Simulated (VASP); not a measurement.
# Ge (P6_3/mmc) in VASP: relaxation of cell and atoms with PBEsol

Aim: the relaxation of cell and atoms of Ge with PBEsol.

Program: VASP 6.6.1. These are calculated values, not measurements. Logs are shortened: lines on timing, memory, paths and dates and some standing lists are left out, and cuts for length are marked.

## Step 1: The cell of the first run

The structure is hexagonal, space group P6_3/mmc (No. 194). Conventional cell: a = 2.985 Å, b = 2.985 Å, c = 4.747 Å, α = 90.00°, β = 90.00°, γ = 120.00°. Within 3.9 Å of Ge (site symmetry -6m2) lie 12 Ge at 2.93 to 2.98 Å.

This isn't the form of Ge at room conditions, which is diamond.

## Step 2: Relaxation of cell and atoms, PBEsol

INCAR

```
SYSTEM = Ge
PREC = Accurate
ENCUT = 600
EDIFF = 1E-6
ISMEAR = 0
SIGMA = 0.1
LREAL = .FALSE.
LASPH = .TRUE.
NELM = 100
ALGO = Fast
ISIF = 3
LWAVE = .FALSE.
LCHARG = .FALSE.
GGA = PS
IBRION = 2
NSW = 80
EDIFFG = -0.01
```

KPOINTS

```
Automatic mesh
0
G
  18 18 10
  0 0 0
```

POSCAR

```
Ge
1.0
    2.9848618065      0.0000000000      0.0000000000
   -1.4924309033      2.5849661512      0.0000000000
    0.0000000000      0.0000000000      4.7470436968
Ge
2
Direct
    0.3333333333      0.6666666667      0.2500000000
    0.6666666667      0.3333333333      0.7500000000
```

Potentials or basis: VASP PAW PBE potentials, release 64 (Ge_d).

On the command line:

```sh
cat potpaw_PBE.64/Ge_d/POTCAR > POTCAR
mpirun -np 1 vasp_std > vasp.out
```

OUTCAR:

```text
SYSTEM = Ge
   PREC = Accurate
   ENCUT = 600
   EDIFF = 1E-6
   ISMEAR = 0
   LREAL = .FALSE.
   LASPH = .TRUE.
   NELM = 100
   ISIF = 3
   GGA = PS
   IBRION = 2
   NSW = 80
   EDIFFG = -0.01

 ion  position               nearest neighbor table
   1  0.333  0.667  0.250-
   2  0.667  0.333  0.750-

  LATTYP: Found a hexagonal cell.
 ALAT       =     2.9848618065
 C/A-ratio  =     1.5903730238

  Lattice vectors:

 A1 = (   2.9848618065,   0.0000000000,   0.0000000000)
 A2 = (  -1.4924309033,   2.5849661512,   0.0000000000)
 A3 = (   0.0000000000,   0.0000000000,   4.7470436968)

Analysis of symmetry for initial positions (statically):
=====================================================================
 Subroutine PRICEL returns:
 Original cell was already a primitive cell.

 Routine SETGRP: Setting up the symmetry group for a
 hexagonal supercell.

 Subroutine GETGRP returns: Found 24 space group operations
 (whereof 12 operations were pure point group operations)
 out of a pool of 24 trial point group operations.

The static configuration has the point symmetry D_3d.
 The point group associated with its full space group is D_6h.

Analysis of symmetry for dynamics (positions and initial velocities):
=====================================================================
 Subroutine PRICEL returns:
 Original cell was already a primitive cell.

 Routine SETGRP: Setting up the symmetry group for a
 hexagonal supercell.

 Subroutine GETGRP returns: Found 24 space group operations
 (whereof 12 operations were pure point group operations)
 out of a pool of 24 trial point group operations.

The dynamic configuration has the point symmetry D_3d.
 The point group associated with its full space group is D_6h.

 Subroutine INISYM returns: Found 24 space group operations
 (whereof 12 operations are pure point group operations),
 and found     1 'primitive' translations

----------------------------------------------------------------------------------------

                                     Primitive cell

  volume of cell :      36.6271

  direct lattice vectors                    reciprocal lattice vectors
     2.984861807  0.000000000  0.000000000     0.335023885  0.193426130  0.000000000
    -1.492430903  2.584966151  0.000000000     0.000000000  0.386852261  0.000000000
     0.000000000  0.000000000  4.747043697     0.000000000  0.000000000  0.210657425

  length of vectors
     2.984861807  2.984861807  4.747043697     0.386852261  0.386852261  0.210657425

  position of ions in fractional coordinates (direct lattice)
     0.333333333  0.666666667  0.250000000
     0.666666667  0.333333333  0.750000000

  ion indices of the primitive-cell ions
   primitive index   ion index
                 1           1
                 2           2

----------------------------------------------------------------------------------------

 KPOINTS: Automatic mesh

Automatic generation of k-mesh.
 Grid dimensions read from file:
 generate k-points for:   18   18   10

 Generating k-lattice:

  Cartesian coordinates                     Fractional coordinates (reciprocal lattice)
     0.018612438  0.010745896  0.000000000     0.055555556 -0.000000000  0.000000000
     0.000000000  0.021491792  0.000000000     0.000000000  0.055555556  0.000000000
     0.000000000  0.000000000  0.021065742     0.000000000  0.000000000  0.100000000

  Length of vectors
     0.021491792  0.021491792  0.021065742

  Shift w.r.t. Gamma in fractional coordinates (k-lattice)
     0.000000000  0.000000000  0.000000000

 Subroutine IBZKPT returns following result:
 ===========================================

 Found    222 irreducible k-points:

 Following reciprocal coordinates:
            Coordinates               Weight
  0.000000  0.000000  0.000000      1.000000
  0.055556  0.000000  0.000000      6.000000
  0.111111  0.000000  0.000000      6.000000
  0.166667  0.000000  0.000000      6.000000
  0.222222  0.000000  0.000000      6.000000
  0.277778  0.000000  0.000000      6.000000
[... 16 lines left out ...]
  0.333333  0.111111  0.000000     12.000000
  0.388889  0.111111  0.000000     12.000000
 [... further k-points ...]
   k-points           NKPTS =    222   k-points in BZ     NKDIM =    222   number of bands    NBANDS=     18
   number of dos      NEDOS =    301   number of ions     NIONS =      2
   total plane-waves  NPLWV =  23040
   dimension x,y,z NGX =    24 NGY =   24 NGZ =   40
   dimension x,y,z NGXF=    48 NGYF=   48 NGZF=   80
   ions per type =               2
   NGX,Y,Z   is equivalent  to a cutoff of  13.37, 13.37, 14.01 a.u.
   NGXF,Y,Z  is equivalent  to a cutoff of  26.73, 26.73, 28.02 a.u.
 SYSTEM =  Ge
   PREC   = accura    normal or accurate (medium, high low for compatibility)
   ISTART =      0    job   : 0-new  1-cont  2-samecut
   ICHARG =      2    charge: 1-file 2-atom 10-const
   ISPIN  =      1    spin polarized calculation?
   LNONCOLLINEAR =      F non collinear calculations
   LSORBIT =      F    spin-orbit coupling
   LASPH  =      T    aspherical Exc in radial PAW
   ENCUT  =  600.0 eV  44.10 Ry    6.64 a.u.   5.96  5.96  9.48*2*pi/ulx,y,z
   NELM   =    100;   NELMIN=  2; NELMDL= -5     # of ELM steps
   EDIFF  = 0.1E-05   stopping-criterion for ELM
   LREAL  =      F    real-space projection
   EDIFFG = -.1E-01   stopping-criterion for IOM
   NSW    =     80    number of steps for IOM
   IBRION =      2    ionic relax: 0-MD 1-quasi-New 2-CG
   NFREE  =      1    steps in history (QN), initial steepest desc. (CG)
   ISIF   =      3    stress and relaxation
   ISYM   =      2    0-nonsym 1-usesym 2-fastsym
   POTIM  = 0.5000    time-step for ionic-motion
   TEBEG  =    0.0;   TEEND  =   0.0 temperature during run
   PSTRESS=    0.0 pullay stress
   NELECT =      28.0000    total number of electrons
   NUPDOWN=      -1.0000    fix difference up-down
   EMIN   =  10.00;   EMAX   =-10.00  energy-range for DOS
   EFERMI =   0.00;   METHOD = LEGACY
   ISMEAR =     0;   SIGMA  =   0.10  broadening in eV -4-tet -1-fermi 0-gaus
   EFERMI_NEDOS =   21; number of points for ismear=-14 and -15
   IALGO  =     68    algorithm
   IMIX   =      4    mixing-type and parameters
     AMIX     =   0.40;   BMIX     =  1.00
     AMIX_MAG =   1.60;   BMIX_MAG =  1.00
  volume/ion in A,a.u.               =      18.31       123.59
  Fermi-wavevector in a.u.,A,eV,Ry     =   1.496902  2.828735 30.486791  2.240716
  Thomas-Fermi vector in A             =   2.608859
   LORBIT       =      0    0 simple, 1 ext, 2 COOP (PROOUT), +10 PAW based schemes
   GGA     = PS    functional components
   LHFCALC =     F    Hartree Fock is set to
   AEXX    =    0.0000 exact exchange contribution
   IVDW    =     0    specifies the selected vdW correction
   LEPSILON=     F    determine dielectric tensor
   LRPA    =     F    only Hartree local field effects (RPA)
 conjugate gradient relaxation of ions
 non-spin polarized calculation
 RMM-DIIS sequential band-by-band and
 Gauss-broadening in eV      SIGMA  =   0.10
  energy-cutoff  :      600.00
  volume of cell :       36.63
 maximum number of plane-waves:      1254
 NGX is ok and might be reduce to    24
   NGX = 11   NGY = 11   NGZ = 19

--------------------------------------- Ionic step        1  -------------------------------------------

 number of electron      27.9999995 magnetization

 Free energy of the ion-electron system (eV)
  ---------------------------------------------------
  ext. energy  EPLUGINS =         0.00000000
  ---------------------------------------------------
  free energy    TOTEN  =        -9.31806334 eV

  energy without entropy =       -9.31242177  energy(sigma->0) =       -9.31524255

------------------------ aborting loop because EDIFF is reached ----------------------------------------

  FORCE on cell =-STRESS in cart. coord.  units (eV):
  Direction    XX          YY          ZZ          XY          YZ          ZX
  --------------------------------------------------------------------------------------
  -------------------------------------------------------------------------------------
  Total        0.2078134      0.2078134      0.2546683     -0.0000000      0.0000000     -0.0000000
  in kB        9.0903773      9.0903773     11.1399485     -0.0000000      0.0000000     -0.0000000
  external PRESSURE =       9.7735677 kB  Pullay stress =       0.0000000 kB
[... 89 lines left out ...]
  FREE ENERGIE OF THE ION-ELECTRON SYSTEM (eV)
  ---------------------------------------------------
  free  energy   TOTEN  =        -9.3181039581 eV

  energy  without entropy=       -9.3123930127  energy(sigma->0) =       -9.31524849

[... ionic steps 4 to 23 ...]

--------------------------------------- Ionic step       24  -------------------------------------------

 number of electron      27.9999969 magnetization

------------------------ aborting loop because EDIFF is reached ----------------------------------------

  FORCE on cell =-STRESS in cart. coord.  units (eV):
  Direction    XX          YY          ZZ          XY          YZ          ZX
  --------------------------------------------------------------------------------------
  -------------------------------------------------------------------------------------
  Total       -0.0171628     -0.0171628      0.0566101      0.0000000     -0.0000000      0.0000000
  in kB       -0.7467518     -0.7467518      2.4631011      0.0000000     -0.0000000      0.0000000
  external PRESSURE =       0.3231991 kB  Pullay stress =       0.0000000 kB
[... 57 lines left out ...]
  energy  without entropy=       -9.3210226542  energy(sigma->0) =       -9.32311544

--------------------------------------- Ionic step       26  -------------------------------------------

 number of electron      27.9999968 magnetization

 Free energy of the ion-electron system (eV)
  ---------------------------------------------------
  ext. energy  EPLUGINS =         0.00000000
  ---------------------------------------------------
  free energy    TOTEN  =        -9.32522800 eV

  energy without entropy =       -9.32092224  energy(sigma->0) =       -9.32307512

 E-fermi :   6.9237     XC(G=0): -11.5574

 val. band max:        6.9043956405   @ k =   0.3333   0.3333   0.1000
 cond. band min:       6.9267730076   @ k =   0.3333   0.2222   0.4000
 fundamental gap:      0.0223773671
 Fermi energy:         6.9237342088

 k-point     1 :       0.0000    0.0000    0.0000
  band No.  band energies     occupation
      1     -17.7565      2.00000
      2     -17.7516      2.00000
      3     -17.7424      2.00000
      4     -17.7424      2.00000
      5     -17.7359      2.00000
      6     -17.7359      2.00000
[... 10 lines left out ...]
     17      16.3318      0.00000
     18      16.3318      0.00000
[... 466 lines left out ...]
      2     -17.7595      2.00000
      3     -17.7489      2.00000
      4     -17.7259      2.00000
      5     -17.7017      2.00000
      6     -17.6888      2.00000
[... 10 lines left out ...]
     17       8.9735      0.00000
     18      12.2233      0.00000

 [... further k-points ...]

------------------------ aborting loop because EDIFF is reached ----------------------------------------

  FORCE on cell =-STRESS in cart. coord.  units (eV):
  Direction    XX          YY          ZZ          XY          YZ          ZX
  --------------------------------------------------------------------------------------
  -------------------------------------------------------------------------------------
  Total       -0.0152184     -0.0152184     -0.0094465      0.0000000      0.0000000     -0.0000000
  in kB       -0.6618634     -0.6618634     -0.4108393      0.0000000      0.0000000     -0.0000000
  external PRESSURE =      -0.5781887 kB  Pullay stress =       0.0000000 kB
[... 17 lines left out ...]
  FREE ENERGIE OF THE ION-ELECTRON SYSTEM (eV)
  ---------------------------------------------------
  free  energy   TOTEN  =        -9.3252279969 eV

  energy  without entropy=       -9.3209222419  energy(sigma->0) =       -9.32307512

 reached required accuracy - stopping structural energy minimisation
```

Run time: 38 min. Hardware: 1 thread of Intel Xeon 8259CL, shared host; peak memory 0.29 GiB.

What came out:

```
Free energy                           : -9.3252 eV
Relaxed volume                        : 18.42 Å³/atom
Relaxed cell                          : a = 2.915 Å, b = 2.915 Å, c = 5.005 Å, α = 90.00°, β = 90.00°, γ = 120.00°
Space group after relaxing (to 0.1 Å) : P6_3/mmc (No. 194)
Energy gained by relaxing             : 3.6 meV/atom
Ionic steps                           : 26
Pressure after relaxing               : -0.1 GPa
Band gap on the k mesh                : zero (bands 14 and 15 overlap by 10.65 eV)
```

The path:
| step | energy change (eV) | largest force (eV/Å) | pressure (GPa) | volume (Å³) |
| --- | --- | --- | --- | --- |
| 1 | 0.0000 | 0.0000 | 0.98 | 36.63 |
| 2 | 0.0014 | 0.0000 | -1.03 | 37.22 |
| 3 | 0.0000 | 0.0000 | -0.10 | 36.79 |
| 4 | 0.0000 | 0.0000 | -0.10 | 36.78 |
| 5 | -0.0001 | 0.0000 | 0.02 | 36.70 |
| 6 | -0.0001 | 0.0000 | -0.15 | 36.72 |
| 7 | -0.0001 | 0.0000 | 0.01 | 36.71 |
| 8 | -0.0001 | 0.0000 | 0.01 | 36.71 |
| 9 | -0.0001 | 0.0000 | -0.11 | 36.72 |
| 10 | -0.0001 | 0.0000 | -0.13 | 36.66 |
| 11 | 0.0001 | 0.0000 | 0.58 | 36.49 |
| 12 | 0.0000 | 0.0000 | 0.11 | 36.61 |
| 13 | -0.0001 | 0.0000 | 0.17 | 36.60 |
| 14 | -0.0002 | 0.0000 | 0.32 | 36.58 |
| 15 | -0.0002 | 0.0000 | 0.57 | 36.54 |
| 16 | -0.0003 | 0.0000 | 0.41 | 36.54 |
| 17 | -0.0003 | 0.0000 | 0.39 | 36.54 |
| 18 | -0.0003 | 0.0000 | 0.34 | 36.55 |
| 19 | -0.0005 | 0.0000 | 0.37 | 36.57 |
| 20 | -0.0009 | 0.0000 | 0.33 | 36.60 |
| 21 | -0.0021 | 0.0000 | 0.11 | 36.67 |
| 22 | -0.0064 | 0.0000 | -0.01 | 36.79 |
| 23 | 0.0075 | 0.0000 | 0.00 | 36.98 |
| 24 | -0.0071 | 0.0000 | 0.03 | 36.82 |
| 25 | -0.0071 | 0.0000 | -0.07 | 36.85 |
| 26 | -0.0072 | 0.0000 | -0.06 | 36.84 |

Final structure:
```xyz
2
Lattice="2.9154 0.0000 0.0000 -1.4577 2.5248 0.0000 0.0000 0.0000 5.0049" Properties=species:S:1:pos:R:3 pbc="T T T"
Ge    0.0000    1.6832    1.2512
Ge    1.4577    0.8416    3.7537
```

Levels at points of the mesh, in eV from the Fermi level:
```csv
k point,band 11,band 12,band 13,band 14,band 15,band 16,band 17,band 18
"(0.00, 0.00, 0.00)",-13.40,-8.55,-5.85,7.66,7.66,8.27,9.41,9.41
"(0.50, 0.00, 0.00)",-8.13,-6.95,-2.97,-2.12,-0.91,1.29,3.20,7.14
"(0.00, 0.00, 0.50)",-11.93,-11.93,0.43,0.43,8.59,8.59,8.59,8.59
"(0.50, 0.00, 0.50)",-6.89,-6.89,-5.00,-5.00,4.31,4.31,4.61,4.61
```

Caveat: the PAW data sets were made with another functional, which shifts forces and pressure a little.

The gap in the log of VASP goes by the Fermi energy; the results here count the filled bands.